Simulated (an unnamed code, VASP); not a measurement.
**Al3InN4: VASP beside the unnamed code**

```
In Al N
1.0
    -3.20789    0.00000    0.00000
     0.00000    5.57395   -0.01864
     1.60394   -2.76971   -5.19576
In Al N
1 3 4
Direct
  0.74817 0.41867 0.49634
  0.25143 0.91526 0.50286
  0.99393 0.32631 0.98785
  0.50441 0.83744 0.00881
  0.54440 0.21368 0.08881
  0.06224 0.72425 0.12448
  0.81057 0.12064 0.62115
  0.32485 0.68375 0.64971
```

Alike in both runs: functional PBEsol; k mesh 6 × 6 × 6; occupations gaussian, width 0.1 eV; no spin polarisation.

The unnamed code relaxed the structure, and its values are those at the end. VASP's run is a single point on that final structure, the one shown.

```csv
,VASP,unnamed code
version,VASP 6.6.1,unnamed code
potentials or method,"VASP PAW PBE potentials, release 64 (In_d, Al, N), cutoff 600 eV","scalar-relativistic, plane waves, PAW"
valence electrons in the cell,42,42
```

The unnamed code gave:

```
gap on the k mesh at the Fermi level (eV) : 2.22
least direct gap on the mesh (eV)         : 2.22
pressure (GPa)                            : 0.0
rms of the force components (eV/Å)        : 0.012
```

Problem. What did VASP give for the same quantities?

Solution. gap on the k mesh at the Fermi level (eV): 2.22; least direct gap on the mesh (eV): 2.22; pressure (GPa): -0.1; rms of the force components (eV/Å): 0.013.

VASP's potentials were made for PBE, not for PBEsol. With one functional, cell and mesh, what is left measures potentials, basis and numerics.

Cost of the runs:

|  | VASP | unnamed code |
| --- | --- | --- |
| wall time | not given | 21 s |
| run on | 1 core | 4 threads |
| processor | Intel Xeon Platinum 8488C (Sapphire Rapids) | Arm Neoverse V2 |
| launch command | `mpirun -np 1 vasp_std > vasp.out` | `dft run input.yaml --threads 4 --pin off --max-ram 6144MiB --backend cpu --events-out ev --progress --plain --runs-dir out` |

Each time is that of a single run on a shared host, so it is rough. The unnamed code's time covers its whole relaxation, of 5 steps. The unnamed code was a development build.
